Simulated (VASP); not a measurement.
Wanted: the native input for a VASP 6.6.1 run.

* Task: relaxation of cell and atoms
* Functional: PBE
* Potentials or basis: VASP PAW PBE potentials, release 64 (B, P)
* Cutoff: 600 eV
* k mesh: 12 × 12 × 18
* Occupations: gaussian, width 0.1 eV
* Spin: no spin polarisation
* Dipole correction: no
* Further INCAR settings: ALGO = Normal; EDIFF = 1e-07; IBRION = 2; EDIFFG = -0.01; NSW = 80; ISIF = 3

The structure of BP2 lies in POSCAR:

```
BP2
1.0
    4.1329432785      0.0000000000      0.0000000000
   -2.0664716392      3.5792338716      0.0000000000
    0.0000000000      0.0000000000      2.3756848438
B P
1 2
Direct
    0.0000000000      0.0000000000      0.0000000000
    0.6666666667      0.3333333333      0.5000000000
    0.3333333333      0.6666666667      0.5000000000
```

These files were run (other wordings do the same):

INCAR

```
SYSTEM = BP2
PREC = Accurate
ENCUT = 600
EDIFF = 1E-7
ISMEAR = 0
SIGMA = 0.1
LREAL = .False.
LASPH = .True.
NELM = 60
ALGO = Normal
ISIF = 3
LWAVE = .False.
LCHARG = .False.
GGA = PE
IBRION = 2
NSW = 80
EDIFFG = -0.01
```

KPOINTS

```
regular mesh
0
Gamma
  12 12 18
  0 0 0
```

Potentials or basis: VASP PAW PBE potentials, release 64 (B, P).

The run is started by

```console
$ cat potpaw_PBE.64/B/POTCAR potpaw_PBE.64/P/POTCAR > POTCAR
$ mpirun -np 1 vasp_std > vasp.out
```

Results of the run:

```
Relaxed volume                        : 11.86 Å³/atom
Relaxed cell                          : a = 4.185 Å, b = 4.185 Å, c = 2.345 Å, α = 90.00°, β = 90.00°, γ = 120.00°
Space group after relaxing (to 0.1 Å) : P6/mmm (No. 191)
Energy gained by relaxing             : 3.7 meV/atom
Ionic steps                           : 5
Pressure after relaxing               : -0.1 GPa
Band gap on the k mesh                : zero (an odd number of electrons rules out a gap without spin polarisation)
```

Run time: 2.5 min on 1 thread of Intel(R) Xeon(R) Platinum 8488C (Sapphire Rapids), with other jobs on the host, peak memory 0.22 GiB.
